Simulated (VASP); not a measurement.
# MgCd2S3 (P-4m2) in VASP: single point with PBE

Aim: the single point of MgCd2S3 with PBE.

All numbers are computed with VASP 6.6.1; they aren't measurements. Logs are shortened: lines on timing, memory, paths and dates and some standing lists are left out, and cuts for length are marked.

## Step 1: The cell of the first run

Symmetry: P-4m2, No. 115, tetragonal system. The conventional cell has a = 3.796 Å, b = 3.796 Å, c = 8.433 Å, α = 90.00°, β = 90.00°, γ = 90.00°. Within 3.5 Å of Mg (site symmetry -4m2) lie 4 S at 2.68 Å and 4 Cd at 2.90 Å. Cd (site symmetry 2mm) has 7 S at 2.88 to 3.01 Å and 2 Mg at 2.90 Å and 4 Cd at 3.80 Å within 3.8 Å. Within 3.8 Å of S (site symmetry 2mm) lie 5 Cd at 2.88 to 3.01 Å and 10 S at 3.33 to 3.80 Å and 2 Mg at 3.75 Å. S (site symmetry -4m2) has 4 Mg at 2.68 Å and 4 Cd at 2.90 Å within 3.5 Å.

The cell was generated, and may not be a known phase.

## Step 2: Single point, PBE

The input, INCAR:

```
SYSTEM = MgCd2S3
PREC = Accurate
ENCUT = 520
EDIFF = 1E-6
ISMEAR = 0
SIGMA = 0.1
LREAL = .False.
LASPH = .True.
NELM = 80
ALGO = Fast
ISIF = 2
LWAVE = .False.
LCHARG = .True.
GGA = PE
LELF = .True.
LVHAR = .True.
NBANDS = 31
```

The input, KPOINTS:

```
Automatic mesh
0
Gamma
  4 4 2
  0 0 0
```

The input, POSCAR:

```
MgCd2S3
1.0
    3.7963265100      0.0000000000      0.0000000000
    0.0000000000      3.7963265100      0.0000000000
    0.0000000000      0.0000000000      8.4331967200
Mg Cd S
1 2 3
Direct
    0.5000000000      0.5000000000      0.0000000000
    0.5000000000      0.0000000000      0.7398749000
    0.0000000000      0.5000000000      0.2601251000
    0.5000000000      0.0000000000      0.3835413500
    0.0000000000      0.5000000000      0.6164586500
    0.0000000000      0.0000000000      0.0000000000
```

Potentials or basis: VASP PAW PBE potentials, release 64 (Mg, Cd, S).

Launch:

```bash
> cat potpaw_PBE.64/Mg/POTCAR potpaw_PBE.64/Cd/POTCAR potpaw_PBE.64/S/POTCAR > POTCAR
> mpirun -np 1 vasp_std > vasp.out
```

OUTCAR:

```text
SYSTEM = MgCd2S3
   PREC = Accurate
   ENCUT = 520
   EDIFF = 1E-6
   ISMEAR = 0
   LREAL = .False.
   LASPH = .True.
   NELM = 80
   ISIF = 2
   GGA = PE

 ion  position               nearest neighbor table
   1  0.500  0.500  0.000-   6 2.68   6 2.68   6 2.68   6 2.68   3 2.90   3 2.90   2 2.90   2 2.90

   2  0.500  0.000  0.740-   5 2.88   5 2.88   5 2.88   5 2.88   1 2.90   6 2.90   6 2.90   1 2.90
                             4 3.01
   3  0.000  0.500  0.260-   4 2.88   4 2.88   4 2.88   4 2.88   6 2.90   1 2.90   6 2.90   1 2.90
                             5 3.01
   4  0.500  0.000  0.384-   3 2.88   3 2.88   3 2.88   3 2.88   2 3.01
   5  0.000  0.500  0.616-   2 2.88   2 2.88   2 2.88   2 2.88   3 3.01
   6  0.000  0.000  0.000-   1 2.68   1 2.68   1 2.68   1 2.68   3 2.90   3 2.90   2 2.90   2 2.90

  LATTYP: Found a simple tetragonal cell.
 ALAT       =     3.7963265100
 C/A-ratio  =     2.2214097491

  Lattice vectors:

 A1 = (   3.7963265100,   0.0000000000,   0.0000000000)
 A2 = (   0.0000000000,   3.7963265100,   0.0000000000)
 A3 = (   0.0000000000,   0.0000000000,   8.4331967200)

Analysis of symmetry for initial positions (statically):
=====================================================================
 Subroutine PRICEL returns:
 Original cell was already a primitive cell.

 Routine SETGRP: Setting up the symmetry group for a
 simple tetragonal supercell.

 Subroutine GETGRP returns: Found  8 space group operations
 (whereof  8 operations were pure point group operations)
 out of a pool of 16 trial point group operations.

The static configuration has the point symmetry D_2d.

Analysis of symmetry for dynamics (positions and initial velocities):
=====================================================================
 Subroutine PRICEL returns:
 Original cell was already a primitive cell.

 Routine SETGRP: Setting up the symmetry group for a
 simple tetragonal supercell.

 Subroutine GETGRP returns: Found  8 space group operations
 (whereof  8 operations were pure point group operations)
 out of a pool of 16 trial point group operations.

The dynamic configuration has the point symmetry D_2d.

 Subroutine INISYM returns: Found  8 space group operations
 (whereof  8 operations are pure point group operations),
 and found     1 'primitive' translations

----------------------------------------------------------------------------------------

                                     Primitive cell

  volume of cell :     121.5400

  direct lattice vectors                    reciprocal lattice vectors
     3.796326510  0.000000000  0.000000000     0.263412538  0.000000000  0.000000000
     0.000000000  3.796326510  0.000000000     0.000000000  0.263412538  0.000000000
     0.000000000  0.000000000  8.433196720     0.000000000  0.000000000  0.118578996

  length of vectors
     3.796326510  3.796326510  8.433196720     0.263412538  0.263412538  0.118578996

  position of ions in fractional coordinates (direct lattice)
     0.500000000  0.500000000  0.000000000
     0.500000000  0.000000000  0.739874900
     0.000000000  0.500000000  0.260125100
     0.500000000  0.000000000  0.383541350
     0.000000000  0.500000000  0.616458650
     0.000000000  0.000000000  0.000000000

  ion indices of the primitive-cell ions
   primitive index   ion index
                 1           1
                 2           2
                 3           3
                 4           4
                 5           5
                 6           6

----------------------------------------------------------------------------------------

 KPOINTS: Automatic mesh

Automatic generation of k-mesh.
 Grid dimensions read from file:
 generate k-points for:    4    4    2

 Generating k-lattice:

  Cartesian coordinates                     Fractional coordinates (reciprocal lattice)
     0.065853134  0.000000000  0.000000000     0.250000000  0.000000000  0.000000000
     0.000000000  0.065853134  0.000000000     0.000000000  0.250000000  0.000000000
     0.000000000  0.000000000  0.059289498     0.000000000  0.000000000  0.500000000

  Length of vectors
     0.065853134  0.065853134  0.059289498

  Shift w.r.t. Gamma in fractional coordinates (k-lattice)
     0.000000000  0.000000000  0.000000000

 Subroutine IBZKPT returns following result:
 ===========================================

 Found     12 irreducible k-points:

 Following reciprocal coordinates:
            Coordinates               Weight
  0.000000  0.000000  0.000000      1.000000
  0.250000  0.000000  0.000000      4.000000
  0.500000  0.000000  0.000000      2.000000
  0.250000  0.250000  0.000000      4.000000
  0.500000  0.250000  0.000000      4.000000
  0.500000  0.500000  0.000000      1.000000
  0.000000  0.000000  0.500000      1.000000
  0.250000  0.000000  0.500000      4.000000
  0.500000  0.000000  0.500000      2.000000
  0.250000  0.250000  0.500000      4.000000
  0.500000  0.250000  0.500000      4.000000
  0.500000  0.500000  0.500000      1.000000
   k-points           NKPTS =     12   k-points in BZ     NKDIM =     12   number of bands    NBANDS=     31
   number of dos      NEDOS =    301   number of ions     NIONS =      6
   total plane-waves  NPLWV =  50176
   dimension x,y,z NGX =    28 NGY =   28 NGZ =   64
   dimension x,y,z NGXF=    56 NGYF=   56 NGZF=  128
   ions per type =               1   2   3
   NGX,Y,Z   is equivalent  to a cutoff of  12.26, 12.26, 12.62 a.u.
   NGXF,Y,Z  is equivalent  to a cutoff of  24.52, 24.52, 25.23 a.u.
 SYSTEM =  MgCd2S3
   PREC   = accura    normal or accurate (medium, high low for compatibility)
   ISTART =      0    job   : 0-new  1-cont  2-samecut
   ICHARG =      2    charge: 1-file 2-atom 10-const
   ISPIN  =      1    spin polarized calculation?
   LNONCOLLINEAR =      F non collinear calculations
   LSORBIT =      F    spin-orbit coupling
   LASPH  =      T    aspherical Exc in radial PAW
   ENCUT  =  520.0 eV  38.22 Ry    6.18 a.u.   7.06  7.06 15.68*2*pi/ulx,y,z
   NELM   =     80;   NELMIN=  2; NELMDL= -5     # of ELM steps
   EDIFF  = 0.1E-05   stopping-criterion for ELM
   LREAL  =      F    real-space projection
   EDIFFG = 0.1E-04   stopping-criterion for IOM
   NSW    =      0    number of steps for IOM
   IBRION =     -1    ionic relax: 0-MD 1-quasi-New 2-CG
   NFREE  =      0    steps in history (QN), initial steepest desc. (CG)
   ISIF   =      2    stress and relaxation
   ISYM   =      2    0-nonsym 1-usesym 2-fastsym
   POTIM  = 0.5000    time-step for ionic-motion
   TEBEG  =    0.0;   TEEND  =   0.0 temperature during run
   PSTRESS=    0.0 pullay stress
   NELECT =      44.0000    total number of electrons
   NUPDOWN=      -1.0000    fix difference up-down
   EMIN   =  10.00;   EMAX   =-10.00  energy-range for DOS
   EFERMI =   0.00;   METHOD = LEGACY
   ISMEAR =     0;   SIGMA  =   0.10  broadening in eV -4-tet -1-fermi 0-gaus
   EFERMI_NEDOS =   21; number of points for ismear=-14 and -15
   IALGO  =     68    algorithm
   IMIX   =      4    mixing-type and parameters
     AMIX     =   0.40;   BMIX     =  1.00
     AMIX_MAG =   1.60;   BMIX_MAG =  1.00
  volume/ion in A,a.u.               =      20.26       136.70
  Fermi-wavevector in a.u.,A,eV,Ry     =   1.166772  2.204879 18.522380  1.361357
  Thomas-Fermi vector in A             =   2.303281
   LORBIT       =      0    0 simple, 1 ext, 2 COOP (PROOUT), +10 PAW based schemes
   GGA     = PE    functional components
   LHFCALC =     F    Hartree Fock is set to
   AEXX    =    0.0000 exact exchange contribution
   IVDW    =     0    specifies the selected vdW correction
   LEPSILON=     F    determine dielectric tensor
   LRPA    =     F    only Hartree local field effects (RPA)
 non-spin polarized calculation
 RMM-DIIS sequential band-by-band and
 Gauss-broadening in eV      SIGMA  =   0.10
  energy-cutoff  :      520.00
  volume of cell :      121.54
 maximum number of plane-waves:      3316
   NGX = 15   NGY = 15   NGZ = 31

 number of electron      43.9999979 magnetization

 Free energy of the ion-electron system (eV)
  ---------------------------------------------------
  ext. energy  EPLUGINS =         0.00000000
  ---------------------------------------------------
  free energy    TOTEN  =       -16.21611474 eV

  energy without entropy =      -16.20170919  energy(sigma->0) =      -16.20891197

 E-fermi :   3.8029     XC(G=0): -10.1141

 val. band max:        3.7332882764   @ k =   0.2500   0.0000   0.5000
 cond. band min:       3.8262332810   @ k =   0.2500   0.2500   0.0000
 fundamental gap:      0.0929450046
 Fermi energy:         3.8029256744

 k-point     1 :       0.0000    0.0000    0.0000
  band No.  band energies     occupation
      1     -10.3058      2.00000
      2      -8.6776      2.00000
      3      -7.6192      2.00000
      4      -4.8451      2.00000
      5      -4.8210      2.00000
      6      -4.7958      2.00000
[... 23 lines left out ...]
     30      10.0458      0.00000
     31      11.5147      0.00000

 k-point     2 :       0.2500    0.0000    0.0000
  band No.  band energies     occupation
      1     -10.0654      2.00000
      2      -8.3847      2.00000
      3      -7.5399      2.00000
      4      -4.9100      2.00000
      5      -4.8366      2.00000
      6      -4.7614      2.00000
[... 23 lines left out ...]
     30      10.0087      0.00000
     31      10.3219      0.00000

 k-point     3 :       0.5000    0.0000    0.0000
  band No.  band energies     occupation
      1      -9.7881      2.00000
      2      -7.7888      2.00000
      3      -7.7539      2.00000
      4      -4.9917      2.00000
      5      -4.8092      2.00000
      6      -4.7788      2.00000
[... 23 lines left out ...]
     30      10.1847      0.00000
     31      10.3635      0.00000

 k-point     4 :       0.2500    0.2500    0.0000
  band No.  band energies     occupation
      1      -9.8530      2.00000
      2      -8.1513      2.00000
      3      -7.5151      2.00000
      4      -4.8990      2.00000
      5      -4.8306      2.00000
      6      -4.7994      2.00000
[... 23 lines left out ...]
     30      10.0192      0.00000
     31      10.1834      0.00000

 k-point     5 :       0.5000    0.2500    0.0000
  band No.  band energies     occupation
      1      -9.6114      2.00000
      2      -7.7117      2.00000
      3      -7.6922      2.00000
      4      -4.9769      2.00000
      5      -4.8105      2.00000
      6      -4.8044      2.00000
[... 23 lines left out ...]
     30       9.7065      0.00000
     31      10.8946      0.00000

 k-point     6 :       0.5000    0.5000    0.0000
  band No.  band energies     occupation
      1      -9.4137      2.00000
      2      -7.6368      2.00000
      3      -7.6368      2.00000
      4      -4.9596      2.00000
      5      -4.8437      2.00000
      6      -4.8317      2.00000
[... 23 lines left out ...]
     30       9.7304      0.00000
     31      11.9537      0.00000

 k-point     7 :       0.0000    0.0000    0.5000
  band No.  band energies     occupation
      1     -10.2828      2.00000
      2      -8.7764      2.00000
      3      -7.5380      2.00000
      4      -4.9037      2.00000
      5      -4.7961      2.00000
      6      -4.7920      2.00000
[... 23 lines left out ...]
     30       9.8911      0.00000
     31      10.3593      0.00000

 k-point     8 :       0.2500    0.0000    0.5000
  band No.  band energies     occupation
      1     -10.0514      2.00000
      2      -8.4451      2.00000
      3      -7.5003      2.00000
      4      -4.9133      2.00000
      5      -4.8306      2.00000
      6      -4.7619      2.00000
[... 23 lines left out ...]
     30      10.3565      0.00000
     31      10.4194      0.00000

 k-point     9 :       0.5000    0.0000    0.5000
  band No.  band energies     occupation
      1      -9.7846      2.00000
      2      -7.7841      2.00000
      3      -7.7662      2.00000
      4      -4.9512      2.00000
      5      -4.8452      2.00000
      6      -4.7801      2.00000
[... 23 lines left out ...]
     30      10.4258      0.00000
     31      11.3159      0.00000

 k-point    10 :       0.2500    0.2500    0.5000
  band No.  band energies     occupation
      1      -9.8445      2.00000
      2      -8.1865      2.00000
      3      -7.4941      2.00000
      4      -4.8785      2.00000
      5      -4.8637      2.00000
      6      -4.8110      2.00000
[... 23 lines left out ...]
     30      10.4454      0.00000
     31      10.7933      0.00000

 k-point    11 :       0.5000    0.2500    0.5000
  band No.  band energies     occupation
      1      -9.6094      2.00000
      2      -7.7070      2.00000
      3      -7.6966      2.00000
      4      -4.9784      2.00000
      5      -4.8504      2.00000
      6      -4.8296      2.00000
[... 23 lines left out ...]
     30      10.2019      0.00000
     31      10.2570      0.00000

 k-point    12 :       0.5000    0.5000    0.5000
  band No.  band energies     occupation
      1      -9.4137      2.00000
      2      -7.6321      2.00000
      3      -7.6321      2.00000
      4      -4.9082      2.00000
      5      -4.8991      2.00000
      6      -4.8896      2.00000
[... 23 lines left out ...]
     30      10.5817      0.00000
     31      10.8455      0.00000

------------------------ aborting loop because EDIFF is reached ----------------------------------------

  FORCE on cell =-STRESS in cart. coord.  units (eV):
  Direction    XX          YY          ZZ          XY          YZ          ZX
  --------------------------------------------------------------------------------------
  -------------------------------------------------------------------------------------
  Total       -2.2211911     -2.2211911      2.2438295      0.0000000      0.0000000      0.0000000
  in kB      -29.2804100    -29.2804100     29.5788371      0.0000000      0.0000000      0.0000000
  external PRESSURE =      -9.6606609 kB  Pullay stress =       0.0000000 kB

 VOLUME and BASIS-vectors are now :
 -----------------------------------------------------------------------------
  energy-cutoff  :      520.00
  volume of cell :      121.54
      direct lattice vectors                 reciprocal lattice vectors
     3.796326510  0.000000000  0.000000000     0.263412538  0.000000000  0.000000000
     0.000000000  3.796326510  0.000000000     0.000000000  0.263412538  0.000000000
     0.000000000  0.000000000  8.433196720     0.000000000  0.000000000  0.118578996

 POSITION                                       TOTAL-FORCE (eV/Angst)
 -----------------------------------------------------------------------------------
      1.89816      1.89816      0.00000         0.000000     -0.000000     -0.000000
      1.89816      0.00000      6.23951        -0.000000      0.000000     -2.310305
      0.00000      1.89816      2.19369         0.000000      0.000000      2.310305
      1.89816      0.00000      3.23448         0.000000      0.000000     -1.458258
      0.00000      1.89816      5.19872         0.000000      0.000000      1.458258
      0.00000      0.00000      0.00000         0.000000     -0.000000     -0.000000
 -----------------------------------------------------------------------------------
    total drift:                                0.000000      0.000000      0.000000

  FREE ENERGIE OF THE ION-ELECTRON SYSTEM (eV)
  ---------------------------------------------------
  free  energy   TOTEN  =       -16.2161147447 eV

  energy  without entropy=      -16.2017091945  energy(sigma->0) =      -16.20891197
```

It took 39 s on 1 thread of Oxide Virtual Turin-like, shared host; peak memory 0.19 GiB.

What came out:

```
Free energy            : -16.2161 eV
Pressure               : -1.0 GPa
Largest force          : 2.310 eV/Å
Band gap on the k mesh : zero (bands 22 and 23 overlap by 0.53 eV)
```

Forces on the atoms (eV/Å):
```
Mg   0.000  0.000  0.000
Cd   0.000  0.000 -2.310
Cd   0.000  0.000  2.310
S    0.000  0.000 -1.458
S    0.000  0.000  1.458
S    0.000  0.000  0.000
```

Stress tensor (GPa, compression positive):
```
-2.93  0.00  0.00
 0.00 -2.93  0.00
 0.00  0.00  2.96
```

Caveat: the k points lie up to 0.41 Å⁻¹ apart, too coarse for converged energies and pressures of a metal; semilocal functionals underestimate gaps, and a narrow one can read as zero; forces of over 1 eV/Å act on the atoms, so gaps and moduli don't describe the material at rest.

The gap in the log of VASP goes by the Fermi energy; the results here count the filled bands.